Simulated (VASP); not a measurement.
Runs of VASP 6.6.1 on Ti. The structure is that of space group P6_3/mmc (No. 194), or close to it. The cells are those of the table. 

```csv
task,cell,gap on the mesh (eV),pressure (GPa)
single point,"a = 2.889, b = 2.889, c = 4.636 Å, angles 90.0, 90.0, 120.0°, 2 atoms",none,-0.4
relaxation of cell and atoms,"relaxed from a = 2.920, b = 2.920, c = 4.768 Å, angles 90.0, 90.0, 120.0°, 2 atoms",none,0.1
relaxation of cell and atoms,"relaxed to 5 GPa from a = 2.920, b = 2.920, c = 4.768 Å, angles 90.0, 90.0, 120.0°, 2 atoms",none,5.1
single point,"a = 2.850, b = 2.850, c = 4.582 Å, angles 90.0, 90.0, 120.0°, 2 atoms",none,4.5
single point,"a = 2.769, b = 2.769, c = 4.414 Å, angles 90.0, 90.0, 120.0°, 2 atoms",none,19.2
single point,"a = 2.816, b = 2.816, c = 4.534 Å, angles 90.0, 90.0, 120.0°, 2 atoms",none,(a)
```

Alike in all rows: level PBEsol; potentials or basis VASP PAW PBE potentials, release 64 (Ti_sv); no spin polarisation; k mesh 7 × 7 × 4; cutoff (eV) 500; smearing methfessel-paxton 0.1 eV.

Q: Fill in the values left out.

A: (a) 9.4.

Caveats: some runs use coarse meshes; the PAW data sets were made with another functional, which shifts forces and pressure a little; the cell is relaxed towards a set pressure, so the run minimises the enthalpy, not the energy (at least some runs).

A gap of «none» marks levels without a gap at the run's occupations.

Wall time of the runs with 2 atoms in the input: PBEsol single point (4 runs), 11 to 15 s each; PBEsol cell relaxation (2 runs), 54 to 76 s each. They ran on one MPI rank of Intel Xeon 8481C. Launch command: `mpirun -np 1 vasp_std > vasp.out`. The times give a sense of scale, and aren't a controlled comparison. The hosts were shared, so the times are rough.
